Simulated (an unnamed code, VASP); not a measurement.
**Two plane-wave programs on ZnSn2N2**

```
Zn Sn N
1.0
     2.71852    1.56954    4.49513
    -2.71852    1.56954    4.49513
     0.00000   -3.13908    4.49513
Zn Sn N
1 2 2
Direct
  0.00000 0.00000 0.00000
  0.79570 0.79570 0.79570
  0.20430 0.20430 0.20430
  0.54145 0.54145 0.54145
  0.45855 0.45855 0.45855
```

Alike in both runs: functional PBE; k mesh 6 × 6 × 6; occupations gaussian, width 0.1 eV; no spin polarisation.

The unnamed code relaxed the structure, and its values are those at the end. VASP's run is a single point on that final structure, the one shown.

|  | VASP | unnamed code |
| --- | --- | --- |
| version | VASP 6.6.1 | unnamed code |
| potentials or method | VASP PAW PBE potentials, release 64 (Zn, Sn_d, N) | scalar-relativistic, plane waves, PAW |
| plane-wave cutoff (eV) | 520 | 420 |
| valence electrons in the cell | 50 | 50 |

|  | VASP | unnamed code | unnamed code less VASP |
| --- | --- | --- | --- |
| gap on the k mesh at the Fermi level (eV) | none | none | - |
| pressure (GPa) | 0.7 | 0.1 | -0.64 |
| rms of the force components (eV/Å) | 0.521 | 0.002 | -0.5185 |

A gap of «none» marks a metal or a gap that the smearing closes. The functional is the same, so the differences come from potentials, cutoffs and numerics.

Noted on VASP's run: the standard files for N, O and F lose accuracy on very short bonds.

Time and hardware:

|  | unnamed code | VASP |
| --- | --- | --- |
| wall time | 32 s | not given |
| run on | 1 thread | 1 core |
| processor | Intel Xeon 6975P-C (Granite Rapids) | Intel Xeon Platinum 8488C (Sapphire Rapids) |
| launch command | `dft run input.yaml --threads 1 --pin off --max-ram 2560MiB --backend cpu --events-out ev --progress --plain --runs-dir out` | `mpirun -np 1 vasp_std > vasp.out` |

Each run was timed once on a shared host, so it is rough. The unnamed code's time covers its whole relaxation, of 10 steps. The unnamed code was a development build.
